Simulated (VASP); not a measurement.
## CdTe (zincblende type): single point with r2SCAN

The system is CdTe (zincblende type).

```
CELL_PARAMETERS angstrom
0.00000 2.93768 2.93768
2.93768 0.00000 2.93768
2.93768 2.93768 0.00000
ATOMIC_POSITIONS crystal
Cd 0.00000 0.00000 0.00000
Te 0.25000 0.25000 0.25000
```

* Program: VASP 6.6.1
* Task: single point
* Functional: r2SCAN
* Potentials or basis: VASP PAW PBE potentials, release 64 (Cd, Te)
* Cutoff: 550 eV
* k mesh: 11 × 11 × 11
* Occupations: fermi-dirac, width 0.1 eV
* Spin: no spin polarisation
* Dipole correction: no
* Further INCAR settings: ALGO = Normal; EDIFF = 1e-06; NBANDS = 16

```json
{
 "Pressure": "29.0 GPa",
 "Band gap on the k mesh": "2.07 eV (least direct gap 2.25 eV)"
}
```

Levels at points of the mesh, in eV from the valence-band top:
| k point | band 7 | band 8 | band 9 | band 10 | band 11 | band 12 |
| --- | --- | --- | --- | --- | --- | --- |
| (0.00, 0.00, 0.00) | 0.00 | 0.00 | 0.00 | 2.25 | 4.59 | 4.59 |

Wall time 94 s on 1 thread of Intel Xeon 8481C (shared host), peak memory 0.22 GiB.

Caveat: the cell stands under pressure; the PAW data sets were made with another functional, which shifts forces and pressure a little; spin-orbit coupling is left out, which moves the levels of the heavy elements; an odd mesh through Γ misses points on the zone boundary, where band edges can lie.
